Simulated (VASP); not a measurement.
Runs of VASP 6.6.1 on CaO. The structure is that of space group Pm-3m (No. 221), or close to it. The cells are those of the table. 

```csv
level,cell,smearing,gap on the mesh (eV),pressure (GPa)
r2SCAN,"a = 2.930, b = 2.903, c = 2.903 Å, 2 atoms",gaussian 0.01 eV,3.25,(c)
r2SCAN,"a = 2.903 Å, angles 90.0, 90.0, 89.8°, 2 atoms",gaussian 0.01 eV,(a),1.0
PBE,"a = 2.903 Å, angles 90.0, 90.0, 89.8°, 2 atoms",fermi-dirac 0.02 eV,2.76,(b)
PBE,"a = 2.930, b = 2.903, c = 2.903 Å, 2 atoms",fermi-dirac 0.02 eV,2.73,3.2
```

Alike in all rows: task single point; potentials or basis VASP PAW PBE potentials, release 64 (Ca_sv, O); no spin polarisation; k mesh 8 × 8 × 8; cutoff (eV) 520.

Question: Fill in the values left out.

Answer: (a) 3.28; (b) 4.3; (c) -0.1.

Caveats: the structure was generated, so it needn't be the stable form of CaO; the PAW data sets were made with another functional, which shifts forces and pressure a little (at least some runs); the cell stands under pressure (at least some runs).

A k mesh can miss the band edges.

Wall times with 2 atoms in the input: PBE single point (2 runs), 20 to 28 s each; r2SCAN single point (2 runs), 91 s to 1.7 min each. They ran on one MPI rank of Intel Xeon Platinum 8259CL (Skylake/Cascade Lake). Launch command: `mpirun -np 1 vasp_std > vasp.out`. Each time covers all that its run computed. The hosts were shared with other jobs.
